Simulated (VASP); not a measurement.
# GaP (F-43m) in VASP: further runs

GaP is run at these levels: LDA; tasks: single point.

Everything below comes from runs of VASP 6.6.1. Logs are shortened: lines on timing, memory, paths and dates and some standing lists are left out, and cuts for length are marked.

**Measured values to compare with.**

“Stacking defects in GaP nanowires: Electronic structure and optical properties”, 2018, arxiv:1810.01194 quotes, for a bulk crystal of GaP at 10 K: band gap 2.34 eV (indirect).

How close the calculation comes is told below.

## 1. The cell of the first run

It takes space group F-43m (No. 216, cubic). The conventional cell has a = 5.391 Å, b = 5.391 Å, c = 5.391 Å, α = 90.00°, β = 90.00°, γ = 90.00°. Within 3.1 Å of Ga (site symmetry -43m) lie 4 P at 2.33 Å. P (site symmetry -43m) has 4 Ga at 2.33 Å within 3.1 Å.

## 2. Single point, LDA

Contents of INCAR:

```
SYSTEM = GaP
ALGO = Normal
EDIFF = 1E-6
ENCUT = 500
GGA_COMPAT = .False.
ISIF = 2
ISMEAR = 0
LASPH = .True.
LCHARG = .True.
LELF = .True.
LREAL = .False.
LVHAR = .True.
LWAVE = .False.
NBANDS = 16
NELM = 120
PREC = Accurate
SIGMA = 0.02
```

Contents of KPOINTS:

```
k-points
0
Gamma
  8 8 8
  0 0 0
```

Contents of POSCAR:

```
GaP
1.0
    0.0000000000      2.6956501101      2.6956501101
    2.6956501101      0.0000000000      2.6956501101
    2.6956501101      2.6956501101      0.0000000000
Ga P
1 1
Direct
    0.0000000000      0.0000000000      0.0000000000
    0.7500000000      0.7500000000      0.7500000000
```

Potentials or basis: VASP PAW LDA potentials, release 64 (Ga_d, P).

Launch:

```bash
cat potpaw_LDA.64/Ga_d/POTCAR potpaw_LDA.64/P/POTCAR > POTCAR
mpirun -np 1 vasp_std > vasp.out
```

OUTCAR:

```text
SYSTEM = GaP
   EDIFF = 1E-6
   ENCUT = 500
   ISIF = 2
   ISMEAR = 0
   LASPH = .True.
   LREAL = .False.
   NELM = 120
   PREC = Accurate

 ion  position               nearest neighbor table
   1  0.000  0.000  0.000-   2 2.33   2 2.33   2 2.33   2 2.33
   2  0.750  0.750  0.750-   1 2.33   1 2.33   1 2.33   1 2.33

  LATTYP: Found a face centered cubic cell.
 ALAT       =     5.3913002202

  Lattice vectors:

 A1 = (   0.0000000000,   2.6956501101,   2.6956501101)
 A2 = (   2.6956501101,   0.0000000000,   2.6956501101)
 A3 = (   2.6956501101,   2.6956501101,   0.0000000000)

Analysis of symmetry for initial positions (statically):
=====================================================================
 Subroutine PRICEL returns:
 Original cell was already a primitive cell.

 Routine SETGRP: Setting up the symmetry group for a
 face centered cubic supercell.

 Subroutine GETGRP returns: Found 24 space group operations
 (whereof 24 operations were pure point group operations)
 out of a pool of 48 trial point group operations.

The static configuration has the point symmetry T_d .

Analysis of symmetry for dynamics (positions and initial velocities):
=====================================================================
 Subroutine PRICEL returns:
 Original cell was already a primitive cell.

 Routine SETGRP: Setting up the symmetry group for a
 face centered cubic supercell.

 Subroutine GETGRP returns: Found 24 space group operations
 (whereof 24 operations were pure point group operations)
 out of a pool of 48 trial point group operations.

The dynamic configuration has the point symmetry T_d .

 Subroutine INISYM returns: Found 24 space group operations
 (whereof 24 operations are pure point group operations),
 and found     1 'primitive' translations

----------------------------------------------------------------------------------------

                                     Primitive cell

  volume of cell :      39.1760

  direct lattice vectors                    reciprocal lattice vectors
     0.000000000  2.695650110  2.695650110    -0.185484013  0.185484013  0.185484013
     2.695650110  0.000000000  2.695650110     0.185484013 -0.185484013  0.185484013
     2.695650110  2.695650110  0.000000000     0.185484013  0.185484013 -0.185484013

  length of vectors
     3.812224945  3.812224945  3.812224945     0.321267734  0.321267734  0.321267734

  position of ions in fractional coordinates (direct lattice)
     0.000000000  0.000000000  0.000000000
     0.750000000  0.750000000  0.750000000

  ion indices of the primitive-cell ions
   primitive index   ion index
                 1           1
                 2           2

----------------------------------------------------------------------------------------

 KPOINTS: k-points

Automatic generation of k-mesh.
 Grid dimensions read from file:
 generate k-points for:    8    8    8

 Generating k-lattice:

  Cartesian coordinates                     Fractional coordinates (reciprocal lattice)
    -0.023185502  0.023185502  0.023185502     0.125000000  0.000000000  0.000000000
     0.023185502 -0.023185502  0.023185502     0.000000000  0.125000000  0.000000000
     0.023185502  0.023185502 -0.023185502     0.000000000  0.000000000  0.125000000

  Length of vectors
     0.040158467  0.040158467  0.040158467

  Shift w.r.t. Gamma in fractional coordinates (k-lattice)
     0.000000000  0.000000000  0.000000000

 Subroutine IBZKPT returns following result:
 ===========================================

 Found     29 irreducible k-points:

 Following reciprocal coordinates:
            Coordinates               Weight
  0.000000  0.000000  0.000000      1.000000
  0.125000  0.000000  0.000000      8.000000
  0.250000  0.000000  0.000000      8.000000
  0.375000  0.000000  0.000000      8.000000
  0.500000  0.000000  0.000000      4.000000
  0.125000  0.125000  0.000000      6.000000
[... 16 lines left out ...]
  0.500000  0.250000  0.125000     48.000000
 -0.375000  0.250000  0.125000     24.000000
 [... further k-points ...]
   k-points           NKPTS =     29   k-points in BZ     NKDIM =     29   number of bands    NBANDS=     16
   number of dos      NEDOS =    301   number of ions     NIONS =      2
   total plane-waves  NPLWV =  21952
   dimension x,y,z NGX =    28 NGY =   28 NGZ =   28
   dimension x,y,z NGXF=    56 NGYF=   56 NGZF=   56
   ions per type =               1   1
   NGX,Y,Z   is equivalent  to a cutoff of  12.21, 12.21, 12.21 a.u.
   NGXF,Y,Z  is equivalent  to a cutoff of  24.42, 24.42, 24.42 a.u.
 SYSTEM =  GaP
   PREC   = accura    normal or accurate (medium, high low for compatibility)
   ISTART =      0    job   : 0-new  1-cont  2-samecut
   ICHARG =      2    charge: 1-file 2-atom 10-const
   ISPIN  =      1    spin polarized calculation?
   LNONCOLLINEAR =      F non collinear calculations
   LSORBIT =      F    spin-orbit coupling
   LASPH  =      T    aspherical Exc in radial PAW
   ENCUT  =  500.0 eV  36.75 Ry    6.06 a.u.   6.95  6.95  6.95*2*pi/ulx,y,z
   NELM   =    120;   NELMIN=  2; NELMDL= -5     # of ELM steps
   EDIFF  = 0.1E-05   stopping-criterion for ELM
   LREAL  =      F    real-space projection
   EDIFFG = 0.1E-04   stopping-criterion for IOM
   NSW    =      0    number of steps for IOM
   IBRION =     -1    ionic relax: 0-MD 1-quasi-New 2-CG
   NFREE  =      0    steps in history (QN), initial steepest desc. (CG)
   ISIF   =      2    stress and relaxation
   ISYM   =      2    0-nonsym 1-usesym 2-fastsym
   POTIM  = 0.5000    time-step for ionic-motion
   TEBEG  =    0.0;   TEEND  =   0.0 temperature during run
   PSTRESS=    0.0 pullay stress
   NELECT =      18.0000    total number of electrons
   NUPDOWN=      -1.0000    fix difference up-down
   EMIN   =  10.00;   EMAX   =-10.00  energy-range for DOS
   EFERMI =   0.00;   METHOD = LEGACY
   ISMEAR =     0;   SIGMA  =   0.02  broadening in eV -4-tet -1-fermi 0-gaus
   EFERMI_NEDOS =   21; number of points for ismear=-14 and -15
   IALGO  =     38    algorithm
   IMIX   =      4    mixing-type and parameters
     AMIX     =   0.40;   BMIX     =  1.00
     AMIX_MAG =   1.60;   BMIX_MAG =  1.00
  volume/ion in A,a.u.               =      19.59       132.19
  Fermi-wavevector in a.u.,A,eV,Ry     =   1.263258  2.387212 21.712469  1.595821
  Thomas-Fermi vector in A             =   2.396624
   LORBIT       =      0    0 simple, 1 ext, 2 COOP (PROOUT), +10 PAW based schemes
   GGA     = CA    functional components
   LHFCALC =     F    Hartree Fock is set to
   AEXX    =    0.0000 exact exchange contribution
   IVDW    =     0    specifies the selected vdW correction
   LEPSILON=     F    determine dielectric tensor
   LRPA    =     F    only Hartree local field effects (RPA)
 non-spin polarized calculation
 Gauss-broadening in eV      SIGMA  =   0.02
  energy-cutoff  :      500.00
  volume of cell :       39.18
 maximum number of plane-waves:      1006
   NGX = 13   NGY = 13   NGZ = 13

 number of electron      17.9999998 magnetization

 Free energy of the ion-electron system (eV)
  ---------------------------------------------------
  ext. energy  EPLUGINS =         0.00000000
  ---------------------------------------------------
  free energy    TOTEN  =       -10.45066231 eV

  energy without entropy =      -10.45066231  energy(sigma->0) =      -10.45066231

 E-fermi :   4.9423     XC(G=0): -10.3108

 val. band max:        4.8485635801   @ k =   0.0000   0.0000   0.0000
 cond. band min:       6.2781744236   @ k =   0.5000   0.5000   0.0000
 fundamental gap:      1.4296108435
 Fermi energy:         4.9422870907

 k-point     1 :       0.0000    0.0000    0.0000
  band No.  band energies     occupation
      1      -9.9173      2.00000
      2      -9.9173      2.00000
      3      -9.9173      2.00000
      4      -9.8090      2.00000
      5      -9.8090      2.00000
      6      -7.9120      2.00000
[... 8 lines left out ...]
     15      14.6927      0.00000
     16      14.6927      0.00000

 k-point     2 :       0.1250    0.0000    0.0000
  band No.  band energies     occupation
      1      -9.9319      2.00000
      2      -9.9122      2.00000
      3      -9.9122      2.00000
      4      -9.8091      2.00000
      5      -9.8091      2.00000
      6      -7.7009      2.00000
[... 8 lines left out ...]
     15      14.0101      0.00000
     16      14.4241      0.00000

 k-point     3 :       0.2500    0.0000    0.0000
  band No.  band energies     occupation
      1      -9.9638      2.00000
      2      -9.9012      2.00000
      3      -9.9012      2.00000
      4      -9.8077      2.00000
      5      -9.8077      2.00000
      6      -7.1006      2.00000
[... 8 lines left out ...]
     15      13.8109      0.00000
     16      14.6124      0.00000

 k-point     4 :       0.3750    0.0000    0.0000
  band No.  band energies     occupation
      1      -9.9924      2.00000
      2      -9.8929      2.00000
      3      -9.8929      2.00000
      4      -9.8035      2.00000
      5      -9.8035      2.00000
      6      -6.2524      2.00000
[... 8 lines left out ...]
     15      15.0519      0.00000
     16      15.0519      0.00000
[... 324 lines left out ...]
 k-point    22 :       0.3750    0.2500    0.1250
  band No.  band energies     occupation
      1      -9.9878      2.00000
      2      -9.8883      2.00000
      3      -9.8838      2.00000
      4      -9.8213      2.00000
      5      -9.7990      2.00000
      6      -6.5890      2.00000
[... 8 lines left out ...]
     15      16.0348      0.00000
     16      17.2620      0.00000

 k-point    23 :       0.5000    0.2500    0.1250
  band No.  band energies     occupation
      1     -10.0036      2.00000
      2      -9.8845      2.00000
      3      -9.8738      2.00000
      4      -9.8190      2.00000
      5      -9.7992      2.00000
      6      -5.7861      2.00000
[... 8 lines left out ...]
     15      16.4117      0.00000
     16      17.7205      0.00000

 k-point    24 :      -0.3750    0.2500    0.1250
  band No.  band energies     occupation
      1     -10.0094      2.00000
      2      -9.8840      2.00000
      3      -9.8703      2.00000
      4      -9.8151      2.00000
      5      -9.8010      2.00000
      6      -5.2876      2.00000
[... 8 lines left out ...]
     15      16.8444      0.00000
     16      17.4333      0.00000

 [... further k-points ...]

------------------------ aborting loop because EDIFF is reached ----------------------------------------

  FORCE on cell =-STRESS in cart. coord.  units (eV):
  Direction    XX          YY          ZZ          XY          YZ          ZX
  --------------------------------------------------------------------------------------
  -------------------------------------------------------------------------------------
  Total        0.0179780      0.0179780      0.0179780      0.0000000      0.0000000      0.0000000
  in kB        0.7352430      0.7352430      0.7352430      0.0000000      0.0000000      0.0000000
  external PRESSURE =       0.7352430 kB  Pullay stress =       0.0000000 kB

 VOLUME and BASIS-vectors are now :
 -----------------------------------------------------------------------------
  energy-cutoff  :      500.00
  volume of cell :       39.18
      direct lattice vectors                 reciprocal lattice vectors
     0.000000000  2.695650110  2.695650110    -0.185484013  0.185484013  0.185484013
     2.695650110  0.000000000  2.695650110     0.185484013 -0.185484013  0.185484013
     2.695650110  2.695650110  0.000000000     0.185484013  0.185484013 -0.185484013

 POSITION                                       TOTAL-FORCE (eV/Angst)
 -----------------------------------------------------------------------------------
      0.00000      0.00000      0.00000        -0.000000     -0.000000     -0.000000
      4.04348      4.04348      4.04348         0.000000      0.000000      0.000000
 -----------------------------------------------------------------------------------
    total drift:                               -0.000000     -0.000000     -0.000000

  FREE ENERGIE OF THE ION-ELECTRON SYSTEM (eV)
  ---------------------------------------------------
  free  energy   TOTEN  =       -10.4506623127 eV

  energy  without entropy=      -10.4506623127  energy(sigma->0) =      -10.45066231
```

Run time: 19 s. Hardware: 1 thread of Intel Xeon (Emerald Rapids), shared host; peak memory 0.14 GiB.

Results:

```
Free energy            : -10.4507 eV
Pressure               : 0.1 GPa
Band gap on the k mesh : 1.43 eV (least direct gap 1.91 eV)
```

## 3. Single point, LDA

Contents of INCAR:

```
PREC = Accurate ; ENCUT = 500
EDIFF = 1E-6 ; ISMEAR = 0
SIGMA = 0.05 ; LREAL = F
LASPH = T ; NELM = 120
ALGO = Normal ; ISIF = 2
LWAVE = F ; LCHARG = F
NBANDS = 26 ; GGA_COMPAT = F
```

Contents of KPOINTS:

```
Automatic mesh
0
Gamma
  8 8 6
```

Contents of POSCAR:

```
GaP
1.0
    0.0000000000     -2.6956501101     -2.6956501101
    0.0000000000      2.6956501101     -2.6956501101
    5.3913002201      0.0000000000      0.0000000000
Ga P
2 2
Direct
    0.5000000000      0.5000000000      0.5000000000
    0.0000000000      0.0000000000      0.0000000000
    1.0000000000      0.5000000000      0.2500000000
    0.5000000000      0.0000000000      0.7500000000
```

Potentials or basis: VASP PAW LDA potentials, release 64 (Ga_d, P).

Launch:

```bash
cat potpaw_LDA.64/Ga_d/POTCAR potpaw_LDA.64/P/POTCAR > POTCAR
mpirun -np 1 vasp_std > vasp.out
```

Run time: 81 s. Hardware: 1 thread of AMD EPYC (Zen 3), shared host; peak memory 0.19 GiB.

The run converged. Its results:

```
Free energy            : -20.9052 eV
Pressure               : -0.1 GPa
Band gap on the k mesh : 1.39 eV
```

Levels at points of the mesh, in eV from the valence-band top:
```
           k point  band 14  band 15  band 16  band 17  band 18  band 19  band 20  band 21  band 22  band 23
(0.00, 0.00, 0.00)    -2.82    -2.82     0.00     0.00     0.00     1.43     1.65     1.91     3.79     3.79
(0.50, 0.00, 0.00)    -5.56    -3.59    -3.59    -1.27    -1.27     3.10     3.10     5.67     5.67     5.82
(0.50, 0.50, 0.00)    -6.99    -2.82    -2.82    -2.82    -2.82     1.43     1.43     1.65     1.65    10.70
(0.00, 0.00, 0.50)    -3.74    -1.78    -1.78    -1.78    -1.78     2.01     2.01     3.65     3.65     6.76
(0.50, 0.00, 0.50)    -6.90    -1.18    -1.18    -1.18    -1.18     1.62     1.62     4.63     4.63     4.63
(0.50, 0.50, 0.50)    -6.77    -3.78    -3.78    -3.63    -3.63     4.60     4.60     4.92     4.92     6.01
```

## 4. How close it comes

Step 2. Against the measured gap of GaP, 2.34 eV (indirect; 10 K; quoted in “Stacking defects in GaP nanowires: Electronic structure and optical properties”, 2018, arxiv:1810.01194), the calculated 1.43 eV is off by -0.91 eV. Spin-orbit coupling on Ga is left out. The value is that of LDA on a finite k mesh, which can miss the band edges, without temperature or zero-point motion. Semilocal functionals fall short of measured gaps as a rule.
